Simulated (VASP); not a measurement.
A run of VASP 6.6.1 is set up as follows.

Contents of INCAR:

```
SYSTEM = Te2Mo
PREC = Accurate
ENCUT = 400
EDIFF = 1E-6
ISMEAR = 0
SIGMA = 0.05
LREAL = .FALSE.
LASPH = .TRUE.
NELM = 120
ALGO = Normal
ISIF = 2
LWAVE = .FALSE.
LCHARG = .FALSE.
LDIPOL = .TRUE.
IDIPOL = 3
DIPOL = 0.5 0.5 0.304
GGA = PE
IVDW = 12
NBANDS = 20
GGA_COMPAT = .FALSE.
NELMDL = -8
```

The input KPOINTS:

```
Automatic mesh
0
G
  9 9 1
  0 0 0
```

Contents of POSCAR:

```
Te2Mo
1.0
    3.5045961074      0.0000000000      0.0000000000
   -1.7522980537      3.0350692590      0.0000000000
    0.0000000000      0.0000000000     19.1332137024
Mo Te
1 2
Direct
    0.0000000000      0.0000000000      0.3040057432
    0.3333333333      0.6666666667      0.3989509458
    0.3333333333      0.6666666667      0.2090605406
```

Potentials or basis: VASP PAW PBE potentials, release 64 (Mo_sv, Te).

Run with:

```sh
$ cat potpaw_PBE.64/Mo_sv/POTCAR potpaw_PBE.64/Te/POTCAR > POTCAR
$ mpirun -np 1 vasp_std > vasp.out
```

Problem. What does it give for the dispersion energy per atom?

Solution. -0.401 eV.

Problem. Predict the largest force.

Solution. 0.016 eV/Å.

Forces on the atoms (eV/Å):
```
Mo   0.000  0.000  0.000
Te   0.000  0.000  0.016
Te   0.000  0.000 -0.016
```

Run time: the PBE+D3(BJ) single point behind this (3 atoms in its input) took 74 s of wall time on one MPI rank of Intel Xeon 8481C. The host was shared with other jobs, which can slow a run.
